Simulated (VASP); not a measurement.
# Pd (R-3m) in VASP: a series of runs, part 2 of 2

VASP 6.6.1. Earlier steps stand in the parts before.

## 3. Single point, PBEsol

INCAR reads:

```
SYSTEM = Pd
  PREC = Accurate
  ENCUT = 500
  EDIFF = 1E-6
  ISMEAR = 0
  SIGMA = 0.1
  LREAL = .False.
  LASPH = .True.
  NELM = 120
  ALGO = Normal
  ISIF = 2
  LWAVE = .False.
  LCHARG = .True.
  GGA = PS
  LELF = .True.
  LVHAR = .True.
  NBANDS = 11
  GGA_COMPAT = .False.
```

KPOINTS reads:

```
regular mesh
0
Gamma
  9 9 9
  0 0 0
```

POSCAR reads:

```
Pd
1.0
    1.4785467332      0.8536393545      1.9092904814
   -1.4785467332      0.8536393545      1.9092904814
    0.0000000000     -1.7072787089      1.9092904814
Pd
1
Direct
    0.0000000000      0.0000000000      0.0000000000
```

Potentials or basis: VASP PAW PBE potentials, release 64 (Pd).

Command:

```bash
$ cat potpaw_PBE.64/Pd/POTCAR > POTCAR
$ mpirun -np 1 vasp_std > vasp.out
```

OUTCAR:

```text
SYSTEM = Pd
   PREC = Accurate
   ENCUT = 500
   EDIFF = 1E-6
   ISMEAR = 0
   LREAL = .False.
   LASPH = .True.
   NELM = 120
   ISIF = 2
   GGA = PS

 ion  position               nearest neighbor table
   1  0.000  0.000  0.000-

  LATTYP: Found a trigonal (rhomboedric) cell.
 ALAT       =     2.5612869289
 COS(alpha) =     0.3335253405

  Lattice vectors:

 A1 = (   1.4785467332,   0.8536393545,   1.9092904814)
 A2 = (  -1.4785467332,   0.8536393545,   1.9092904814)
 A3 = (   0.0000000000,  -1.7072787089,   1.9092904814)

Analysis of symmetry for initial positions (statically):
=====================================================================
 Subroutine PRICEL returns:
 Original cell was already a primitive cell.

 Routine SETGRP: Setting up the symmetry group for a
 trigonal (rhombohedral) supercell.

 Subroutine GETGRP returns: Found 12 space group operations
 (whereof 12 operations were pure point group operations)
 out of a pool of 12 trial point group operations.

The static configuration has the point symmetry D_3d.

Analysis of symmetry for dynamics (positions and initial velocities):
=====================================================================
 Subroutine PRICEL returns:
 Original cell was already a primitive cell.

 Routine SETGRP: Setting up the symmetry group for a
 trigonal (rhombohedral) supercell.

 Subroutine GETGRP returns: Found 12 space group operations
 (whereof 12 operations were pure point group operations)
 out of a pool of 12 trial point group operations.

The dynamic configuration has the point symmetry D_3d.

 Subroutine INISYM returns: Found 12 space group operations
 (whereof 12 operations are pure point group operations),
 and found     1 'primitive' translations

----------------------------------------------------------------------------------------

                                     Primitive cell

  volume of cell :      14.4588

[... 106 lines left out ...]
     AMIX_MAG =   1.60;   BMIX_MAG =  1.00
  volume/ion in A,a.u.               =      14.46        97.57
  Fermi-wavevector in a.u.,A,eV,Ry     =   1.447762  2.735874 28.518023  2.096016
  Thomas-Fermi vector in A             =   2.565680
   LORBIT       =      0    0 simple, 1 ext, 2 COOP (PROOUT), +10 PAW based schemes
   GGA     = PS    functional components
   LHFCALC =     F    Hartree Fock is set to
   AEXX    =    0.0000 exact exchange contribution
   IVDW    =     0    specifies the selected vdW correction
   LEPSILON=     F    determine dielectric tensor
   LRPA    =     F    only Hartree local field effects (RPA)
 non-spin polarized calculation
 Gauss-broadening in eV      SIGMA  =   0.10
  energy-cutoff  :      500.00
  volume of cell :       14.46
 maximum number of plane-waves:       385
   NGX =  9   NGY =  9   NGZ =  9

 number of electron      10.0000003 magnetization

 Free energy of the ion-electron system (eV)
  ---------------------------------------------------
  ext. energy  EPLUGINS =         0.00000000
  ---------------------------------------------------
  free energy    TOTEN  =        -5.73260903 eV

  energy without entropy =       -5.72879468  energy(sigma->0) =       -5.73070185

 E-fermi :   9.8592     XC(G=0): -13.4689

 val. band max:        9.8447170070   @ k =  -0.4444   0.4444   0.4444
 cond. band min:       9.9479920063   @ k =  -0.3333   0.4444   0.1111
 fundamental gap:      0.1032749993
 Fermi energy:         9.8591621811

 k-point     1 :       0.0000    0.0000    0.0000
  band No.  band energies     occupation
      1       2.6145      2.00000
      2       5.7409      2.00000
      3       5.7409      2.00000
      4       8.6597      2.00000
      5       9.1873      2.00000
      6       9.1873      2.00000
      7      26.7039      0.00000
      8      30.0299      0.00000
      9      30.0299      0.00000
     10      35.8800      0.00000
     11      37.4514      0.00000
[... 309 lines left out ...]
 k-point    24 :       0.4444    0.4444   -0.0000
  band No.  band energies     occupation
      1       4.3949      2.00000
      2       4.6786      2.00000
      3       9.4380      2.00000
      4       9.7577      1.84871
      5      10.6613      0.00000
      6      12.8265      0.00000
      7      20.8015      0.00000
      8      22.1212      0.00000
      9      27.0209      0.00000
     10      29.1920      0.00000
     11      34.9393      0.00000

 [... further k-points ...]
[... 5 lines left out ...]
  --------------------------------------------------------------------------------------
  -------------------------------------------------------------------------------------
  Total       -0.0210080     -0.0210080      2.8329025      0.0000000      0.0000000      0.0000000
  in kB       -2.3278890     -2.3278890    313.9131183      0.0000000      0.0000000      0.0000000
  external PRESSURE =     103.0857801 kB  Pullay stress =       0.0000000 kB

 VOLUME and BASIS-vectors are now :
 -----------------------------------------------------------------------------
  energy-cutoff  :      500.00
  volume of cell :       14.46
      direct lattice vectors                 reciprocal lattice vectors
     1.478546733  0.853639354  1.909290481     0.338169899  0.195242482  0.174584924
    -1.478546733  0.853639354  1.909290481    -0.338169899  0.195242482  0.174584924
     0.000000000 -1.707278709  1.909290481     0.000000000 -0.390484965  0.174584924

 POSITION                                       TOTAL-FORCE (eV/Angst)
 -----------------------------------------------------------------------------------
      0.00000      0.00000      0.00000         0.000000     -0.000000      0.000000
 -----------------------------------------------------------------------------------
    total drift:                                0.000000      0.000000      0.000000

  FREE ENERGIE OF THE ION-ELECTRON SYSTEM (eV)
  ---------------------------------------------------
  free  energy   TOTEN  =        -5.7326090274 eV

  energy  without entropy=       -5.7287946810  energy(sigma->0) =       -5.73070185
```

stdout:

```text
POSCAR found type information on POSCAR Pd
 POSCAR found :  1 types and       1 ions
 scaLAPACK will be used
 -----------------------------------------------------------------------------
|                                                                             |
|                                                                             |
|     You enforced a specific xc type in the INCAR file but a different       |
|     I HOPE YOU KNOW WHAT YOU ARE DOING!                                     |
|                                                                             |
 -----------------------------------------------------------------------------

 LDA part: xc-table for (Slater+PW92), standard interpolation
 POSCAR, INCAR and KPOINTS ok, starting setup
 FFT: planning ... GRIDC
 FFT: planning ... GRID_SOFT
 FFT: planning ... GRID
 WAVECAR not read
 entering main loop
```

Wall time 10 s (1 thread of Intel Xeon 6975P-C, shared host); peak memory 0.13 GiB.

Results:

* Free energy: -5.7326 eV
* Pressure: 10.3 GPa
* Band gap on the k mesh: zero (band 5 reaches 10.66 eV, above the bottom of band 6 at 8.16 eV)

Stress tensor (GPa, compression positive):
```
-0.23  0.00  0.00
 0.00 -0.23  0.00
 0.00  0.00 31.39
```

Levels at points of the mesh, in eV from the Fermi level:
```csv
k point,band 1,band 2,band 3,band 4,band 5,band 6,band 7,band 8,band 9,band 10
"(0.00, 0.00, 0.00)",-7.24,-4.12,-4.12,-1.20,-0.67,-0.67,16.84,20.17,20.17,26.02
```

Caveat: the PAW data sets were made with another functional, which shifts forces and pressure a little.

## 4. Single point, PBEsol

INCAR reads:

```
ALGO = Normal
EDIFF = 1E-6
ENCUT = 500
GGA = PS
GGA_COMPAT = F
ISIF = 2
ISMEAR = 0
LASPH = T
LCHARG = F
LREAL = F
LWAVE = F
NBANDS = 17
NELM = 120
PREC = Accurate
SIGMA = 0.1
```

KPOINTS reads:

```
k-points
0
Gamma
  6 6 6
```

POSCAR reads:

```
Pd
1.0
    1.6973996701      0.9799941565      3.1476241818
   -1.6973996701      0.9799941565      3.1476241818
    0.0000000000     -1.9599883129      3.1476241818
Pd
2
Direct
    0.2275400000      0.2275400000      0.2275400000
    0.7724600000      0.7724600000      0.7724600000
```

Potentials or basis: VASP PAW PBE potentials, release 64 (Pd).

Command:

```bash
$ cat potpaw_PBE.64/Pd/POTCAR > POTCAR
$ mpirun -np 1 vasp_std > vasp.out
```

OUTCAR:

```text
EDIFF = 1E-6
   ENCUT = 500
   GGA = PS
   ISIF = 2
   ISMEAR = 0
   LASPH = T
   LREAL = F
   NELM = 120
   PREC = Accurate

 ion  position               nearest neighbor table
   1  0.228  0.228  0.228-   2 2.27   2 2.27   2 2.27   2 2.80   2 2.80   2 2.80
   2  0.772  0.772  0.772-   1 2.27   1 2.27   1 2.27   1 2.80   1 2.80   1 2.80

  LATTYP: Found a trigonal (rhomboedric) cell.
 ALAT       =     3.7079768307
 COS(alpha) =     0.5808936906

  Lattice vectors:

 A1 = (   1.6973996701,   0.9799941565,   3.1476241818)
 A2 = (  -1.6973996701,   0.9799941565,   3.1476241818)
 A3 = (   0.0000000000,  -1.9599883129,   3.1476241818)

Analysis of symmetry for initial positions (statically):
=====================================================================
 Subroutine PRICEL returns:
 Original cell was already a primitive cell.

 Routine SETGRP: Setting up the symmetry group for a
 trigonal (rhombohedral) supercell.

 Subroutine GETGRP returns: Found 12 space group operations
 (whereof 12 operations were pure point group operations)
[... 157 lines left out ...]
  ---------------------------------------------------
  ext. energy  EPLUGINS =         0.00000000
  ---------------------------------------------------
  free energy    TOTEN  =        -9.59301157 eV

  energy without entropy =       -9.58181950  energy(sigma->0) =       -9.58741553

 E-fermi :   9.1164     XC(G=0): -12.8278

 val. band max:        9.0808809210   @ k =  -0.1667   0.1667   0.0000
 cond. band min:       9.1167564823   @ k =   0.3333   0.0000   0.0000
 fundamental gap:      0.0358755612
 Fermi energy:         9.1164009473

 k-point     1 :       0.0000    0.0000    0.0000
  band No.  band energies     occupation
      1       2.0732      2.00000
      2       3.3950      2.00000
      3       3.3950      2.00000
      4       4.0053      2.00000
      5       4.0300      2.00000
      6       4.0300      2.00000
[... 457 lines left out ...]
      4       5.1468      2.00000
      5       5.4239      2.00000
      6       6.8035      2.00000
[... 9 lines left out ...]
     16      25.1806      0.00000
     17      26.7998      0.00000

 [... further k-points ...]
[... 5 lines left out ...]
  --------------------------------------------------------------------------------------
  -------------------------------------------------------------------------------------
  Total        7.0601311      7.0601311      3.6940023     -0.0000000      0.0000000     -0.0000000
  in kB      360.0655922    360.0655922    188.3935443     -0.0000000      0.0000000     -0.0000000
  external PRESSURE =     302.8415762 kB  Pullay stress =       0.0000000 kB

 VOLUME and BASIS-vectors are now :
 -----------------------------------------------------------------------------
  energy-cutoff  :      500.00
  volume of cell :       31.42
      direct lattice vectors                 reciprocal lattice vectors
     1.697399670  0.979994156  3.147624182     0.294568220  0.170069041  0.105899979
    -1.697399670  0.979994156  3.147624182    -0.294568220  0.170069041  0.105899979
     0.000000000 -1.959988313  3.147624182     0.000000000 -0.340138083  0.105899979

 POSITION                                       TOTAL-FORCE (eV/Angst)
 -----------------------------------------------------------------------------------
      0.00000      0.00000      2.14863         0.000000      0.000000      5.690822
      0.00000      0.00000      7.29424         0.000000     -0.000000     -5.690822
 -----------------------------------------------------------------------------------
    total drift:                               -0.000000      0.000000     -0.000000

  FREE ENERGIE OF THE ION-ELECTRON SYSTEM (eV)
  ---------------------------------------------------
  free  energy   TOTEN  =        -9.5930115704 eV

  energy  without entropy=       -9.5818194954  energy(sigma->0) =       -9.58741553
```

stdout:

```text
POSCAR found type information on POSCAR Pd
 POSCAR found :  1 types and       2 ions
 scaLAPACK will be used
 -----------------------------------------------------------------------------
|                                                                             |
|                                                                             |
|     You enforced a specific xc type in the INCAR file but a different       |
|     I HOPE YOU KNOW WHAT YOU ARE DOING!                                     |
|                                                                             |
 -----------------------------------------------------------------------------

 LDA part: xc-table for (Slater+PW92), standard interpolation
 POSCAR, INCAR and KPOINTS ok, starting setup
 FFT: planning ... GRIDC
 FFT: planning ... GRID_SOFT
 FFT: planning ... GRID
 WAVECAR not read
 entering main loop
```

It took 17 s on 1 thread of Intel Xeon 6975P-C, shared host; peak memory 0.16 GiB.

Results:

- Free energy: -9.5930 eV
- Pressure: 30.3 GPa
- Largest force: 5.691 eV/Å
- Band gap on the k mesh: zero (band 10 reaches 10.18 eV, above the bottom of band 11 at 8.19 eV)

Forces on the atoms (eV/Å):
```
Pd   0.000  0.000  5.691
Pd   0.000  0.000 -5.691
```

Stress tensor (GPa, compression positive):
```
36.01  0.00  0.00
 0.00 36.01  0.00
 0.00  0.00 18.84
```

Caveat: the k points lie up to 0.37 Å⁻¹ apart; the PAW data sets were made with another functional, which shifts forces and pressure a little.

## 5. Relaxation of cell and atoms, PBEsol

INCAR reads:

```
PREC     = Accurate       # precision mode
ENCUT    = 500            # plane-wave cutoff, eV
EDIFF    = 1E-7           # SCF threshold, eV
ISMEAR   = 0              # smearing method
SIGMA    = 0.1            # smearing width, eV
LREAL    = False          # projectors in reciprocal space
LASPH    = True           # aspherical terms in the spheres
NELM     = 120            # most SCF steps
ALGO     = Normal         # electronic algorithm
ISIF     = 3              # what is computed and relaxed
LWAVE    = False          # write WAVECAR
LCHARG   = False          # write CHGCAR
GGA      = PS             # functional
IBRION   = 2              # ionic algorithm
NSW      = 90             # ionic steps
EDIFFG   = -0.04          # ionic threshold
GGA_COMPAT= False        
NELMIN   = 4
```

KPOINTS reads:

```
Automatic mesh
0
Gamma
  9 9 9
```

POSCAR reads:

```
Pd
1.0
    1.4785467332      0.8536393545      1.9092904814
   -1.4785467332      0.8536393545      1.9092904814
    0.0000000000     -1.7072787089      1.9092904814
Pd
1
Direct
    0.0000000000      0.0000000000      0.0000000000
```

Command:

```bash
$ cat potpaw_PBE.64/Pd/POTCAR > POTCAR
$ mpirun -np 1 vasp_std > vasp.out
```

Wall time 42 s (1 thread of Intel Xeon 6975P-C, shared host); peak memory 0.14 GiB.

The run converged. Its results:

```
Free energy                            : -5.9730 eV
Relaxed volume                         : 14.49 Å³/atom
Relaxed cell                           : a = 2.735 Å, b = 2.735 Å, c = 2.735 Å, α = 60.09°, β = 60.09°, γ = 60.09°
Space group after relaxing (to 0.05 Å) : Fm-3m (No. 225)
Energy gained by relaxing              : 240.4 meV/atom
Ionic steps                            : 8
Pressure after relaxing                : 0.0 GPa
Band gap on the k mesh                 : zero (band 5 reaches 10.11 eV, above the bottom of band 6 at 8.58 eV)
```

Step by step:
```csv
step,energy change (eV),largest force (eV/Å),pressure (GPa),volume (Å³)
1,0.0000,0.0000,10.36,14.46
2,-0.0857,0.0000,-16.79,16.41
3,-0.1122,0.0000,-9.86,15.70
4,-0.2379,0.0000,-1.69,14.62
5,-0.2403,0.0000,0.22,14.48
6,-0.2403,0.0000,0.58,14.45
7,-0.2402,0.0000,-0.90,14.56
8,-0.2404,0.0000,-0.01,14.49
```

Final structure:
```cif
data_structure
_symmetry_space_group_name_H-M 'P 1'
_symmetry_Int_Tables_number 1
_cell_length_a 2.7347
_cell_length_b 2.7347
_cell_length_c 2.7347
_cell_angle_alpha 60.093
_cell_angle_beta 60.093
_cell_angle_gamma 60.093
_cell_volume 14.49
loop_
_atom_site_label
_atom_site_type_symbol
_atom_site_fract_x
_atom_site_fract_y
_atom_site_fract_z
_atom_site_occupancy
Pd1 Pd 0.00000 0.00000 0.00000 1
```

Levels at points of the mesh, in eV from the Fermi level:
```tsv
k point	band 3	band 4	band 5	band 6	band 7	band 8
(0.00, 0.00, 0.00)	-2.92	-2.90	-1.23	-1.23	17.17	22.02
```

Caveat: the PAW data sets were made with another functional, which shifts forces and pressure a little.

## 6. Overview

| task | cell | k mesh | cutoff (eV) | gap on the mesh (eV) | pressure (GPa) | relaxed volume (Å³/atom) |
| --- | --- | --- | --- | --- | --- | --- |
| relaxation of cell and atoms | relaxed from a = 3.708 Å, angles 54.5°, 2 atoms | 6 × 6 × 6 | 600 | none | 0.1 | 14.43 |
| single point | a = 2.561 Å, angles 70.5°, 1 atom | 9 × 9 × 9 | 500 | none | 10.3 | - |
| single point | a = 3.708 Å, angles 54.5°, 2 atoms | 6 × 6 × 6 | 500 | none | 30.3 | - |
| relaxation of cell and atoms | relaxed from a = 2.561 Å, angles 70.5°, 1 atom | 9 × 9 × 9 | 500 | none | 0.0 | 14.49 |

Alike in all rows: level PBEsol; potentials or basis VASP PAW PBE potentials, release 64 (Pd); no spin polarisation; smearing gaussian 0.1 eV.

Caveats: some runs use coarse meshes; the PAW data sets were made with another functional, which shifts forces and pressure a little.

Total energies depend on the potentials used, so only differences within one code and one set of settings carry meaning.
